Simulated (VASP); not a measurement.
La8Ga7O24 (a cell with a defect): single point with PBEsol

La8Ga7O24 (a cell with a defect):

```
CELL_PARAMETERS angstrom
7.72931 0.00000 0.00000
0.00000 7.72931 0.00000
0.00000 0.00000 7.72931
ATOMIC_POSITIONS crystal
La 0.02260 0.98928 0.00437
La 0.99288 0.03199 0.48727
La 0.03803 0.47387 0.01516
La 0.98150 0.50844 0.49722
La 0.51798 0.99249 0.00287
La 0.46205 0.02667 0.48487
La 0.50721 0.46907 0.01249
La 0.47702 0.51097 0.49533
Ga 0.24990 0.25030 0.74999
Ga 0.24992 0.75032 0.25000
Ga 0.24992 0.75028 0.74995
Ga 0.74992 0.25043 0.24994
Ga 0.74991 0.25038 0.74998
Ga 0.74992 0.75045 0.24999
Ga 0.74984 0.75043 0.74995
O 0.21549 0.21727 0.98591
O 0.28423 0.28306 0.51400
O 0.28126 0.80006 0.99636
O 0.21857 0.70044 0.50356
O 0.78934 0.29184 0.99701
O 0.71046 0.20907 0.50293
O 0.69540 0.71849 0.99862
O 0.80443 0.78258 0.50132
O 0.98493 0.28767 0.28934
O 0.99533 0.28224 0.70700
O 0.99571 0.70473 0.21204
O 0.99982 0.71103 0.79908
O 0.51487 0.21331 0.21073
O 0.50449 0.21856 0.79292
O 0.50413 0.79601 0.28782
O 0.49995 0.78962 0.70090
O 0.20986 0.98541 0.28607
O 0.21266 0.99605 0.70400
O 0.29016 0.51527 0.21382
O 0.28717 0.50451 0.79589
O 0.79340 0.99578 0.21145
O 0.78729 0.99964 0.79491
O 0.70642 0.50513 0.28848
O 0.71244 0.50117 0.70506
```

```yaml
Program: VASP 6.6.1
Task: single point
Functional: PBEsol
Potentials_or_basis: VASP PAW PBE potentials, release 64 (La, Ga_d, O)
Cutoff: 520 eV
k_mesh: 1 × 1 × 1, shifted
Occupations: fermi-dirac, width 0.05 eV
Spin: no spin polarisation
Dipole_correction: no
Charge: -3
Further_INCAR_settings: LREAL = Auto; ALGO = Normal; EDIFF = 1e-06; NBANDS = 186; ISYM = -1; NELECT = 326.0
```

| Property | Result |
| --- | --- |
| Largest force | 0.042 eV/Å |

Forces on the atoms (eV/Å):
```
La   0.007  0.001  0.007
La  -0.001 -0.001  0.000
La   0.006 -0.004  0.005
La   0.010  0.017 -0.003
La  -0.009 -0.017  0.004
La  -0.009  0.003 -0.005
La  -0.002 -0.001  0.001
La  -0.003  0.002 -0.003
Ga   0.001  0.000 -0.002
Ga  -0.001  0.005  0.000
Ga  -0.001  0.004 -0.001
Ga  -0.002  0.001  0.001
Ga   0.000  0.002 -0.001
Ga   0.000  0.002 -0.001
Ga   0.001  0.002  0.000
O   -0.012 -0.010  0.031
O    0.012  0.009 -0.031
O    0.009  0.020  0.002
O   -0.008 -0.023 -0.003
O    0.010  0.014  0.002
O   -0.012 -0.015  0.000
O   -0.020 -0.007  0.007
O    0.023  0.005 -0.006
O    0.038  0.001  0.007
O    0.005  0.014 -0.012
O    0.003 -0.015 -0.014
O   -0.005 -0.022  0.021
O   -0.037 -0.002 -0.010
O   -0.005 -0.013  0.013
O   -0.004  0.015  0.017
O    0.006  0.020 -0.023
O   -0.016  0.035  0.012
O   -0.006  0.009 -0.019
O    0.015 -0.037 -0.013
O    0.006 -0.008  0.021
O    0.019  0.014 -0.016
O    0.007  0.006  0.014
O   -0.018 -0.016  0.016
O   -0.008 -0.007 -0.019
```

Levels at points of the mesh, in eV from the Fermi level:
| k point | band 159 | band 160 | band 161 | band 162 | band 163 | band 164 | band 165 | band 166 | band 167 | band 168 |
| --- | --- | --- | --- | --- | --- | --- | --- | --- | --- | --- |
| (0.25, 0.25, 0.25) | -1.53 | -1.50 | -1.47 | -1.40 | -1.32 | 3.46 | 3.49 | 3.52 | 3.60 | 3.62 |

It took 7.2 min on 1 thread of Intel Xeon 8259CL (shared host), peak memory 0.54 GiB.

Caveat: the cell carries a net charge on a neutralising background, which shifts energy and pressure; the cell is charged against a uniform background, so pressure and absolute levels hang on convention; the PAW data sets were made with another functional, which shifts forces and pressure a little; spin-orbit coupling is left out, which moves the levels of the heavy elements.
